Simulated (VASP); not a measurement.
## Y: single point with LDA

Y:

```xyz
1
Lattice="0.0000 2.4510 2.4510 2.4510 0.0000 2.4510 2.4510 2.4510 0.0000" Properties=species:S:1:pos:R:3 pbc="T T T"
Y     0.0000    0.0000    0.0000
```

This isn't the form of Y at room conditions, which is hcp.

```json
{
 "Program": "VASP 6.6.1",
 "Task": "single point",
 "Functional": "LDA",
 "Potentials or basis": "VASP PAW LDA potentials, release 64 (Y_sv)",
 "Cutoff": "500 eV",
 "k mesh": "8 × 8 × 8",
 "Occupations": "methfessel-paxton, width 0.05 eV",
 "Spin": "no spin polarisation",
 "Dipole correction": "no",
 "Further INCAR settings": "ALGO = Normal; EDIFF = 1e-06; NBANDS = 12"
}
```

* Pressure: -0.2 GPa
* Band gap on the k mesh: zero (an odd number of electrons rules out a gap without spin polarisation)

Levels at points of the mesh, in eV from the Fermi level:
| k point | band 1 | band 2 | band 3 | band 4 | band 5 | band 6 | band 7 | band 8 | band 9 | band 10 |
| --- | --- | --- | --- | --- | --- | --- | --- | --- | --- | --- |
| (0.00, 0.00, 0.00) | -42.26 | -21.98 | -21.98 | -21.98 | -4.90 | 1.80 | 1.80 | 1.80 | 4.06 | 4.06 |
| (0.50, 0.00, 0.00) | -42.15 | -22.78 | -22.08 | -22.08 | -2.15 | 1.00 | 1.61 | 1.61 | 5.73 | 5.73 |
| (0.50, 0.50, 0.00) | -42.12 | -22.73 | -22.26 | -22.26 | -2.01 | -1.12 | 2.59 | 5.74 | 6.21 | 6.21 |

It took 27 s on 1 thread of Intel Xeon 8259CL, on a shared host, peak memory 0.13 GiB.
